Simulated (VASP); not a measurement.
# In (I4/mmm) in VASP: further runs

Runs on In. Level: PBEsol. Tasks: single point.

Everything below comes from runs of VASP 6.6.1. Logs are shortened: lines on timing, memory, paths and dates and some standing lists are left out, and cuts for length are marked.

## (1) The cell of the first run

Symmetry: I4/mmm, No. 139, tetragonal system. The conventional cell has a = 2.804 Å, b = 2.804 Å, c = 4.553 Å, α = 90.00°, β = 90.00°, γ = 90.00°. In (site symmetry 4/mmm) has 12 In at 2.80 to 3.02 Å within 3.7 Å.

## (2) Single point, PBEsol

INCAR

```
SYSTEM = In
PREC = Accurate ; ENCUT = 500
EDIFF = 1E-6 ; ISMEAR = -1
SIGMA = 0.1 ; LREAL = .False.
LASPH = .True. ; NELM = 120
ALGO = Normal ; ISIF = 2
LWAVE = .False. ; LCHARG = .False.
GGA = PS ; NBANDS = 12
GGA_COMPAT = .False.
```

KPOINTS

```
regular mesh
0
Gamma
  8 8 8
  0 0 0
```

POSCAR

```
In
1.0
   -1.4018457244      1.4018457244      2.2766557020
    1.4018457244     -1.4018457244      2.2766557020
    1.4018457244      1.4018457244     -2.2766557020
In
1
Direct
    0.0000000000      0.0000000000      0.0000000000
```

Potentials or basis: VASP PAW PBE potentials, release 64 (In_d).

Run with:

```bash
$ cat potpaw_PBE.64/In_d/POTCAR > POTCAR
$ mpirun -np 1 vasp_std > vasp.out
```

OUTCAR:

```text
SYSTEM = In
   PREC = Accurate
   ENCUT = 500
   EDIFF = 1E-6
   ISMEAR = -1
   LREAL = .False.
   LASPH = .True.
   NELM = 120
   ISIF = 2
   GGA = PS

 ion  position               nearest neighbor table
   1  0.000  0.000  0.000-

  LATTYP: Found a body centered tetragonal cell.
 ALAT       =     2.8036914488
 C/A-ratio  =     1.6240415492

  Lattice vectors:

 A1 = (  -1.4018457244,   1.4018457244,   2.2766557020)
 A2 = (   1.4018457244,  -1.4018457244,   2.2766557020)
 A3 = (   1.4018457244,   1.4018457244,  -2.2766557020)

Analysis of symmetry for initial positions (statically):
=====================================================================
 Subroutine PRICEL returns:
 Original cell was already a primitive cell.

 Routine SETGRP: Setting up the symmetry group for a
 body centered tetragonal supercell.

 Subroutine GETGRP returns: Found 16 space group operations
 (whereof 16 operations were pure point group operations)
 out of a pool of 16 trial point group operations.

The static configuration has the point symmetry D_4h.

Analysis of symmetry for dynamics (positions and initial velocities):
=====================================================================
 Subroutine PRICEL returns:
 Original cell was already a primitive cell.

 Routine SETGRP: Setting up the symmetry group for a
 body centered tetragonal supercell.

 Subroutine GETGRP returns: Found 16 space group operations
 (whereof 16 operations were pure point group operations)
 out of a pool of 16 trial point group operations.

The dynamic configuration has the point symmetry D_4h.

 Subroutine INISYM returns: Found 16 space group operations
 (whereof 16 operations are pure point group operations),
 and found     1 'primitive' translations

----------------------------------------------------------------------------------------

                                     Primitive cell

  volume of cell :      17.8961

  direct lattice vectors                    reciprocal lattice vectors
    -1.401845724  1.401845724  2.276655702     0.000000000  0.356672629  0.219620384
     1.401845724 -1.401845724  2.276655702     0.356672629  0.000000000  0.219620384
     1.401845724  1.401845724 -2.276655702     0.356672629  0.356672629  0.000000000

  length of vectors
     3.018858071  3.018858071  3.018858071     0.418865703  0.418865703  0.504411269

  position of ions in fractional coordinates (direct lattice)
     0.000000000  0.000000000  0.000000000

  ion indices of the primitive-cell ions
   primitive index   ion index
                 1           1

----------------------------------------------------------------------------------------

 KPOINTS: regular mesh

Automatic generation of k-mesh.
 Grid dimensions read from file:
 generate k-points for:    8    8    8

 Generating k-lattice:

  Cartesian coordinates                     Fractional coordinates (reciprocal lattice)
     0.000000000  0.044584079  0.027452548     0.125000000  0.000000000  0.000000000
     0.044584079  0.000000000  0.027452548     0.000000000  0.125000000  0.000000000
     0.044584079  0.044584079  0.000000000     0.000000000  0.000000000  0.125000000

  Length of vectors
     0.052358213  0.052358213  0.063051409

  Shift w.r.t. Gamma in fractional coordinates (k-lattice)
     0.000000000  0.000000000  0.000000000

 Subroutine IBZKPT returns following result:
 ===========================================

 Found     59 irreducible k-points:

 Following reciprocal coordinates:
            Coordinates               Weight
  0.000000  0.000000  0.000000      1.000000
  0.125000 -0.000000  0.000000      8.000000
  0.250000 -0.000000  0.000000      8.000000
  0.375000 -0.000000  0.000000      8.000000
  0.500000 -0.000000  0.000000      4.000000
  0.125000  0.125000  0.000000      8.000000
[... 16 lines left out ...]
  0.250000  0.125000  0.125000     16.000000
  0.375000  0.125000  0.125000      8.000000
 [... further k-points ...]
   k-points           NKPTS =     59   k-points in BZ     NKDIM =     59   number of bands    NBANDS=     12
   number of dos      NEDOS =    301   number of ions     NIONS =      1
   total plane-waves  NPLWV =  13824
   dimension x,y,z NGX =    24 NGY =   24 NGZ =   24
   dimension x,y,z NGXF=    48 NGYF=   48 NGZF=   48
   ions per type =               1
   NGX,Y,Z   is equivalent  to a cutoff of  13.22, 13.22, 13.22 a.u.
   NGXF,Y,Z  is equivalent  to a cutoff of  26.43, 26.43, 26.43 a.u.
 SYSTEM =  In
   PREC   = accura    normal or accurate (medium, high low for compatibility)
   ISTART =      0    job   : 0-new  1-cont  2-samecut
   ICHARG =      2    charge: 1-file 2-atom 10-const
   ISPIN  =      1    spin polarized calculation?
   LNONCOLLINEAR =      F non collinear calculations
   LSORBIT =      F    spin-orbit coupling
   LASPH  =      T    aspherical Exc in radial PAW
   ENCUT  =  500.0 eV  36.75 Ry    6.06 a.u.   5.50  5.50  5.50*2*pi/ulx,y,z
   NELM   =    120;   NELMIN=  2; NELMDL= -5     # of ELM steps
   EDIFF  = 0.1E-05   stopping-criterion for ELM
   LREAL  =      F    real-space projection
   EDIFFG = 0.1E-04   stopping-criterion for IOM
   NSW    =      0    number of steps for IOM
   IBRION =     -1    ionic relax: 0-MD 1-quasi-New 2-CG
   NFREE  =      0    steps in history (QN), initial steepest desc. (CG)
   ISIF   =      2    stress and relaxation
   ISYM   =      2    0-nonsym 1-usesym 2-fastsym
   POTIM  = 0.5000    time-step for ionic-motion
   TEBEG  =    0.0;   TEEND  =   0.0 temperature during run
   PSTRESS=    0.0 pullay stress
   NELECT =      13.0000    total number of electrons
   NUPDOWN=      -1.0000    fix difference up-down
   EMIN   =  10.00;   EMAX   =-10.00  energy-range for DOS
   EFERMI =   0.00;   METHOD = LEGACY
   ISMEAR =    -1;   SIGMA  =   0.10  broadening in eV -4-tet -1-fermi 0-gaus
   EFERMI_NEDOS =   21; number of points for ismear=-14 and -15
   IALGO  =     38    algorithm
   IMIX   =      4    mixing-type and parameters
     AMIX     =   0.40;   BMIX     =  1.00
     AMIX_MAG =   1.60;   BMIX_MAG =  1.00
  volume/ion in A,a.u.               =      17.90       120.77
  Fermi-wavevector in a.u.,A,eV,Ry     =   1.471646  2.781008 29.466708  2.165742
  Thomas-Fermi vector in A             =   2.586757
   LORBIT       =      0    0 simple, 1 ext, 2 COOP (PROOUT), +10 PAW based schemes
   GGA     = PS    functional components
   LHFCALC =     F    Hartree Fock is set to
   AEXX    =    0.0000 exact exchange contribution
   IVDW    =     0    specifies the selected vdW correction
   LEPSILON=     F    determine dielectric tensor
   LRPA    =     F    only Hartree local field effects (RPA)
 non-spin polarized calculation
  energy-cutoff  :      500.00
  volume of cell :       17.90
 maximum number of plane-waves:       469
 NGX is ok and might be reduce to    24

 number of electron      12.9999995 magnetization

 Free energy of the ion-electron system (eV)
  ---------------------------------------------------
  ext. energy  EPLUGINS =         0.00000000
  ---------------------------------------------------
  free energy    TOTEN  =        -2.33472372 eV

  energy without entropy =       -2.32620433  energy(sigma->0) =       -2.33046402

 E-fermi :  12.9283     XC(G=0): -12.3500

 val. band max:       12.8690655036   @ k =  -0.2500   0.5000   0.2500
 cond. band min:      13.1380026353   @ k =   0.2500   0.2500   0.1250
 fundamental gap:      0.2689371317
 Fermi energy:        12.9282966039

 k-point     1 :       0.0000    0.0000    0.0000
  band No.  band energies     occupation
      1      -3.0425      2.00000
      2      -2.5103      2.00000
      3      -2.5103      2.00000
      4      -2.4986      2.00000
      5      -2.0173      2.00000
      6      -0.1184      2.00000
      7      24.8829      0.00000
      8      26.6358      0.00000
      9      26.6909      0.00000
     10      26.6909      0.00000
     11      29.2176      0.00000
     12      30.4666      0.00000

 k-point     2 :       0.1250   -0.0000    0.0000
  band No.  band energies     occupation
      1      -2.9789      2.00000
      2      -2.5683      2.00000
      3      -2.4568      2.00000
      4      -2.4454      2.00000
      5      -2.0575      2.00000
      6       0.3522      2.00000
      7      22.3080      0.00000
      8      25.0786      0.00000
      9      26.1718      0.00000
     10      26.4332      0.00000
     11      27.4724      0.00000
     12      31.2688      0.00000

 k-point     3 :       0.2500   -0.0000    0.0000
  band No.  band energies     occupation
      1      -2.9312      2.00000
      2      -2.7308      2.00000
      3      -2.3902      2.00000
      4      -2.2176      2.00000
      5      -2.0868      2.00000
      6       1.8259      2.00000
      7      17.0122      0.00000
      8      23.3210      0.00000
      9      25.8815      0.00000
     10      26.0606      0.00000
     11      26.6635      0.00000
     12      31.1029      0.00000
[... 286 lines left out ...]
 k-point    23 :       0.2500    0.1250    0.1250
  band No.  band energies     occupation
      1      -2.8306      2.00000
      2      -2.6720      2.00000
      3      -2.4947      2.00000
      4      -2.2401      2.00000
      5      -1.9069      2.00000
      6       5.7221      2.00000
      7      13.2926      0.05102
      8      18.2956      0.00000
      9      21.4633      0.00000
     10      23.6635      0.00000
     11      26.6187      0.00000
     12      29.8704      0.00000

 k-point    24 :       0.3750    0.1250    0.1250
  band No.  band energies     occupation
      1      -2.8618      2.00000
      2      -2.7443      2.00000
      3      -2.3827      2.00000
      4      -2.3249      2.00000
      5      -1.7809      2.00000
      6       9.0004      2.00000
      7       9.2093      2.00000
      8      19.2567      0.00000
      9      19.5462      0.00000
     10      23.1943      0.00000
     11      26.6973      0.00000
     12      33.8133      0.00000

 [... further k-points ...]

------------------------ aborting loop because EDIFF is reached ----------------------------------------

  FORCE on cell =-STRESS in cart. coord.  units (eV):
  Direction    XX          YY          ZZ          XY          YZ          ZX
  --------------------------------------------------------------------------------------
  -------------------------------------------------------------------------------------
  Total        4.4725001      4.4725001      4.4687619      0.0000000     -0.0000000      0.0000000
  in kB      400.4083719    400.4083719    400.0737005      0.0000000     -0.0000000      0.0000000
  external PRESSURE =     400.2968148 kB  Pullay stress =       0.0000000 kB

 VOLUME and BASIS-vectors are now :
 -----------------------------------------------------------------------------
  energy-cutoff  :      500.00
  volume of cell :       17.90
      direct lattice vectors                 reciprocal lattice vectors
    -1.401845724  1.401845724  2.276655702     0.000000000  0.356672629  0.219620384
     1.401845724 -1.401845724  2.276655702     0.356672629  0.000000000  0.219620384
     1.401845724  1.401845724 -2.276655702     0.356672629  0.356672629  0.000000000

 POSITION                                       TOTAL-FORCE (eV/Angst)
 -----------------------------------------------------------------------------------
      0.00000      0.00000      0.00000        -0.000000      0.000000      0.000000
 -----------------------------------------------------------------------------------
    total drift:                                0.000000      0.000000     -0.000000

  FREE ENERGIE OF THE ION-ELECTRON SYSTEM (eV)
  ---------------------------------------------------
  free  energy   TOTEN  =        -2.3347237172 eV

  energy  without entropy=       -2.3262043319  energy(sigma->0) =       -2.33046402
```

It took 10 s on 1 thread of Intel Xeon 8481C, shared host; peak memory 0.14 GiB.

What came out:

| Item | Value |
| --- | --- |
| Free energy | -2.3347 eV |
| Pressure | 40.0 GPa |
| Band gap on the k mesh | zero (an odd number of electrons rules out a gap without spin polarisation) |

Caveat: the cell stands under pressure; the PAW data sets were made with another functional, which shifts forces and pressure a little; spin-orbit coupling is left out, which moves the levels of the heavy elements.

(Part 1 of 2 ends here.)

The gap in the log of VASP goes by the Fermi energy; the results here count the filled bands.